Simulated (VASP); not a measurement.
Write the native input for VASP 6.6.1 that does the following.

* Task: single point
* Functional: r2SCAN
* Potentials or basis: VASP PAW PBE potentials, release 64 (Na_pv)
* Cutoff: 550 eV
* k mesh: 7 × 7 × 7
* Occupations: fermi-dirac, width 0.05 eV
* Spin: no spin polarisation
* Dipole correction: no
* Further INCAR settings: ALGO = Normal; EDIFF = 1e-06; NBANDS = 10

The system is Na.

```
CELL_PARAMETERS angstrom
-2.11000 2.11000 2.11000
2.11000 -2.11000 2.11000
2.11000 2.11000 -2.11000
ATOMIC_POSITIONS crystal
Na 0.00000 0.00000 0.00000
```

One way to write it, as run:

POSCAR

```
Na
1.0
   -2.1100043188      2.1100043188      2.1100043188
    2.1100043188     -2.1100043188      2.1100043188
    2.1100043188      2.1100043188     -2.1100043188
Na
1
Direct
    0.0000000000      0.0000000000      0.0000000000
```

INCAR.step1

```
ALGO     = Normal         # electronic algorithm
EDIFF    = 1E-5           # SCF threshold, eV
ENCUT    = 550            # plane-wave cutoff, eV
GGA      = PE             # functional
GGA_COMPAT= F            
ISMEAR   = -1             # smearing method
LASPH    = T              # aspherical terms in the spheres
LCHARG   = F              # write CHGCAR
LREAL    = F              # projectors in reciprocal space
LWAVE    = T              # write WAVECAR
NBANDS   = 10             # bands
NELM     = 120            # most SCF steps
PREC     = Accurate       # precision mode
SIGMA    = 0.05           # smearing width, eV
```

INCAR.step2

```
ALGO     = Normal         # electronic algorithm
EDIFF    = 1E-6           # SCF threshold, eV
ENCUT    = 550            # plane-wave cutoff, eV
GGA_COMPAT= F            
ISIF     = 2              # what is computed and relaxed
ISMEAR   = -1             # smearing method
ISTART   = 1            
LASPH    = T              # aspherical terms in the spheres
LCHARG   = F              # write CHGCAR
LMIXTAU  = T            
LREAL    = F              # projectors in reciprocal space
LWAVE    = F              # write WAVECAR
METAGGA  = R2SCAN         # meta-GGA
NBANDS   = 10             # bands
NELM     = 120            # most SCF steps
PREC     = Accurate       # precision mode
SIGMA    = 0.05           # smearing width, eV
```

KPOINTS

```
k-points
0
Gamma
  7 7 7
```

Potentials or basis: VASP PAW PBE potentials, release 64 (Na_pv).

Launch:

```bash
$ cat potpaw_PBE.64/Na_pv/POTCAR > POTCAR
$ cp INCAR.step1 INCAR
$ mpirun -np 1 vasp_std > vasp.out
$ cp INCAR.step2 INCAR
$ mpirun -np 1 vasp_std > vasp.out
```

Results of the run:

```json
{
  "Pressure": "0.1 GPa",
  "Band gap on the k mesh": "zero (an odd number of electrons rules out a gap without spin polarisation)"
}
```

Caveat: the PAW data sets were made with another functional, which shifts forces and pressure a little.

Wall time 21 s on 1 thread of Intel(R) Xeon(R) Processor (Emerald Rapids), with other jobs on the host, peak memory 0.15 GiB.
